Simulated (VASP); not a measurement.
## Si15O32 (a cell with a defect): single point with PBE+D3(BJ)

System: Si15O32 (a cell with a defect).

```
Si O
1.0
    -5.05200   -8.75032    0.00000
     7.57800   -4.37516    0.00000
     0.00000    0.00000    8.27000
Si O
15 32
Direct
  0.49306 0.32353 0.43136
  0.48135 0.72229 0.93588
  0.51534 0.36963 0.05065
  0.49010 0.66460 0.55291
  0.21037 0.78655 0.42847
  0.30248 0.13500 0.93155
  0.98513 0.68699 0.94326
  0.25026 0.12510 0.55735
  0.01202 0.31411 0.44379
  0.05341 0.34152 0.06114
  0.98022 0.64420 0.59009
  0.74517 0.83898 0.44975
  0.77673 0.20515 0.93901
  0.74624 0.86235 0.07681
  0.75128 0.16609 0.56330
  0.47451 0.35435 0.23963
  0.50940 0.70520 0.74353
  0.67122 0.32005 0.03147
  0.63123 0.70871 0.46802
  0.47657 0.54336 0.99802
  0.64363 0.26437 0.46068
  0.59466 0.81153 0.03251
  0.47053 0.47893 0.53541
  0.16184 0.73035 0.26183
  0.28144 0.08837 0.74582
  0.34225 0.82780 0.94961
  0.38939 0.19123 0.48222
  0.35269 0.97837 0.03606
  0.37201 0.75739 0.47205
  0.43279 0.24738 0.94249
  0.20018 0.97652 0.46392
  0.04963 0.31202 0.25503
  0.92336 0.61121 0.76915
  0.18275 0.24086 0.00182
  0.13238 0.70204 0.58397
  0.05268 0.51956 0.01390
  0.14142 0.26394 0.54951
  0.05962 0.83887 0.91576
  0.95995 0.48067 0.49455
  0.74470 0.90816 0.26785
  0.75014 0.23095 0.74686
  0.84059 0.71640 0.04584
  0.89485 0.18810 0.47866
  0.76180 0.02422 0.97920
  0.88679 0.76914 0.49545
  0.92384 0.25498 0.98707
  0.71145 0.98566 0.56684
```

```yaml
Program: VASP 6.6.1
Task: single point
Functional: PBE
Dispersion: D3(BJ)
Potentials_or_basis: VASP PAW PBE potentials, release 64 (Si, O)
Cutoff: 520 eV
k_mesh: 1 × 1 × 2
Occupations: fermi-dirac, width 0.05 eV
Spin: no spin polarisation
Dipole_correction: no
Charge: -2
Further_INCAR_settings: LREAL = Auto; ALGO = Normal; EDIFF = 1e-06; NBANDS = 155; NELECT = 254.0
```

* Largest force: 0.471 eV/Å
* Dispersion energy per atom: -0.108 eV

Forces in eV/Å, atoms in the order of the input:
```
Si  -0.060  0.054  0.011
Si   0.085 -0.014  0.008
Si  -0.087  0.069  0.022
Si  -0.064 -0.055  0.111
Si  -0.048 -0.175  0.019
Si  -0.065  0.119 -0.029
Si  -0.316  0.350  0.001
Si  -0.043 -0.089  0.041
Si   0.013  0.006  0.027
Si  -0.062  0.053 -0.009
Si  -0.026 -0.023 -0.177
Si   0.059 -0.008  0.035
Si   0.046  0.093  0.071
Si   0.095  0.230 -0.074
Si   0.084 -0.016  0.023
O    0.086 -0.075  0.019
O    0.024  0.019 -0.039
O    0.013  0.026  0.003
O    0.015  0.040 -0.100
O    0.110 -0.035  0.043
O   -0.061  0.054 -0.029
O   -0.195 -0.102  0.014
O    0.049  0.051 -0.029
O   -0.082  0.029 -0.090
O    0.064  0.086 -0.001
O    0.298  0.006  0.070
O    0.047 -0.011  0.005
O   -0.290  0.046 -0.040
O    0.083  0.056  0.028
O    0.040 -0.002  0.005
O   -0.008  0.044 -0.032
O   -0.023 -0.027 -0.009
O    0.083 -0.120  0.110
O   -0.032  0.023 -0.061
O   -0.036  0.044  0.124
O    0.137 -0.042  0.055
O   -0.027  0.047 -0.020
O    0.091 -0.220 -0.042
O    0.032 -0.017  0.010
O   -0.057 -0.091  0.018
O   -0.061  0.011 -0.002
O    0.007 -0.150 -0.006
O    0.043 -0.032 -0.044
O    0.008 -0.074  0.046
O   -0.065  0.008  0.029
O    0.122 -0.180 -0.125
O   -0.029 -0.007  0.014
```

Levels at points of the mesh, in eV from the Fermi level:
| k point | band 125 | band 126 | band 127 | band 128 | band 129 | band 130 |
| --- | --- | --- | --- | --- | --- | --- |
| (0.00, 0.00, 0.00) | -1.07 | -1.01 | -0.72 | 0.75 | 1.93 | 3.82 |
| (0.00, 0.00, 0.50) | -1.10 | -0.90 | -0.85 | 0.75 | 2.71 | 2.77 |

Wall time 13 min on 1 thread of Oxide Virtual Turin-like Processor, on a shared host, peak memory 0.69 GiB.

Caveat: the k points lie up to 0.72 Å⁻¹ apart; the cell carries a net charge on a neutralising background, which shifts energy and pressure; the cell is charged against a uniform background, so pressure and absolute levels hang on convention.
